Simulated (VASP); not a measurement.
A run of VASP 6.6.1 is set up as follows.

File INCAR:

```
SYSTEM = Cs2AgSbBrCl6
  PREC = Accurate
  ENCUT = 400
  EDIFF = 1E-6
  ISMEAR = -1
  SIGMA = 0.1
  LREAL = .False.
  LASPH = .True.
  NELM = 120
  ALGO = Normal
  ISIF = 2
  LWAVE = .False.
  LCHARG = .False.
  GGA = PE
  NBANDS = 52
  GGA_COMPAT = .False.
```

Contents of KPOINTS:

```
Automatic mesh
0
Gamma
  2 3 2
  0 0 0
```

Contents of POSCAR:

```
Cs2AgSbBrCl6
1.0
    0.0506160000      5.6267080000      5.8199850000
    5.6740040000      0.1413800000      5.7292200000
    5.7961040000      5.6580440000      0.0192800000
Cs Sb Ag Cl Br
2 1 1 6 1
Direct
    0.2254033225      0.2707940744      0.2678536003
    0.7372199602      0.7527258860      0.7581270430
   -0.0030940587     -0.0375676367      1.0323978883
    0.4975842045      0.5691619736      0.4166094954
    0.7857637533      0.2557384819      0.1751927869
    0.2292100850      0.6838164898      0.2959872362
    0.1967517505      0.7500387166      0.7864599281
    0.9688705372      0.5026967597      0.5243089536
    0.2387793651      0.2692722742      0.7369075819
    0.8034915672      0.7489981881      0.2414279929
    0.4650489436      0.1117597330      0.9080407996
```

Potentials or basis: VASP PAW PBE potentials, release 64 (Cs_sv, Sb, Ag, Cl, Br).

Run with:

```bash
$ cat potpaw_PBE.64/Cs_sv/POTCAR potpaw_PBE.64/Sb/POTCAR potpaw_PBE.64/Ag/POTCAR potpaw_PBE.64/Cl/POTCAR potpaw_PBE.64/Br/POTCAR > POTCAR
$ mpirun -np 1 vasp_std > vasp.out
```

**Question.** Estimate the band gap on the k mesh.

**Answer.** Zero (an odd number of electrons rules out a gap without spin polarisation).

**Question.** Predict the largest force.

**Answer.** 3.534 eV/Å.

Forces on the atoms (eV/Å):
```
Cs  -0.876  0.375 -0.146
Cs   0.550  0.501 -0.224
Sb  -0.545 -0.327  1.498
Ag   0.060  0.605  0.294
Cl   0.836  0.079 -0.180
Cl  -0.191 -0.532  2.379
Cl  -0.394  0.001  0.151
Cl   0.003  1.440 -3.228
Cl  -0.142 -2.343 -0.545
Cl   0.139 -1.818 -1.234
Br   0.560  2.019  1.234
```

Caveat: the k points lie up to 0.47 Å⁻¹ apart, too coarse for converged energies and pressures of a metal; spin-orbit coupling is left out, which moves the levels of the heavy elements; an odd number of electrons without spin polarisation forces a metal; a magnetic or distorted state may lie lower.

Run time: the PBE single point behind this (11 atoms in its input) took 3.1 min of wall time on one MPI rank of Intel Xeon 8481C. The host was shared with other jobs.
